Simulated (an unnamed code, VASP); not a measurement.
Two plane-wave programs on Ca3SbP

```
Ca Sb P
1.0
     5.29521    0.00000    0.00000
     0.00000    5.29521    0.00000
     0.00000    0.00000    5.29521
Ca Sb P
3 1 1
Direct
  0.99713 0.50000 0.50000
  0.48857 0.00000 0.50000
  0.48857 0.50000 0.00000
  0.00878 0.00000 0.00000
  0.49878 0.50000 0.50000
```

Change from the starting cell: mode 1 frozen in at -0.060 Å, equal normal strain along x, y and z +0.0083.

Alike in both runs: task single point; functional LDA; k mesh 6 × 6 × 6; occupations gaussian, width 0.05 eV; no spin polarisation.

|  | VASP | unnamed code |
| --- | --- | --- |
| version | VASP 6.6.1 | unnamed code |
| potentials or method | VASP PAW LDA potentials, release 64 (Ca_sv, Sb, P) | scalar-relativistic, plane waves, PAW |
| plane-wave cutoff (eV) | 520 | 420 |
| valence electrons in the cell | 40 | 50 |

```tsv
	VASP	unnamed code	unnamed code less VASP
gap on the k mesh at the Fermi level (eV)	0.54	0.55	+0.011
least direct gap on the mesh (eV)	0.54	0.55	+0.011
pressure (GPa)	-0.9	-1.0	-0.15
traceless stress, the component that is largest in VASP (GPa)	0.06	0.06	0.000
rms of the force components (eV/Å)	0.009	0.010	+0.0008
```

LDA's correlation is that of Perdew and Zunger in VASP and of Perdew and Wang (1992) in the unnamed code. Atom by atom the forces differ by 0.001 eV/Å (rms over components). VASP's potentials hold 40 valence electrons a cell and the unnamed code's 50, so a difference there can come from the potentials and not from the codes.

Neither program's run includes spin-orbit coupling.

How long it took:

|  | VASP | unnamed code |
| --- | --- | --- |
| wall time | not given | 19 s |
| run on | 1 core | 1 thread |
| processor | virtual AMD Turin | Arm Neoverse V1 |
| launch command | `mpirun -np 1 vasp_std > vasp.out` | `dft run input.yaml --threads 1 --pin off --max-ram 2048MiB --backend cpu --events-out ev --progress --plain --runs-dir out` |

Each time is that of a single run on a shared host, so it is rough. A run may also have computed things that aren't shown. The unnamed code was a development build. These times show the scale of the cost.
